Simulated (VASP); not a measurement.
Input of a VASP 6.6.1 run:

The input INCAR:

```
PREC = Accurate
ENCUT = 500
EDIFF = 1E-6
ISMEAR = -4
SIGMA = 0.1
LREAL = False
LASPH = True
NELM = 120
ALGO = Normal
ISIF = 2
LWAVE = False
LCHARG = False
GGA = PE
NBANDS = 15
GGA_COMPAT = False
```

KPOINTS

```
regular mesh
0
Gamma
  4 4 4
```

Contents of POSCAR:

```
CsCl
1.0
    0.0000000000      3.5065508129      3.5065508129
    3.5065508129      0.0000000000      3.5065508129
    3.5065508129      3.5065508129      0.0000000000
Cs Cl
1 1
Direct
    0.0000000000      0.0000000000      0.0000000000
    0.5000000000      0.5000000000      0.5000000000
```

Potentials or basis: VASP PAW PBE potentials, release 64 (Cs_sv, Cl).

Run with:

```sh
$ cat potpaw_PBE.64/Cs_sv/POTCAR potpaw_PBE.64/Cl/POTCAR > POTCAR
$ mpirun -np 1 vasp_std > vasp.out
```

Task: Estimate the band gap on the k mesh.

Result: 4.91 eV, indirect (least direct gap 4.92 eV).

Task: Estimate the pressure.

Result: 0.4 GPa.

Caveat: spin-orbit coupling is left out, which moves the levels of the heavy elements. A k mesh can miss the band edges.

Cost: the PBE single point behind this (2 atoms in its input) took 6.1 s (wall time) on one MPI rank of Intel Xeon 6975P-C (Granite Rapids). The host was shared, so the time is rough.
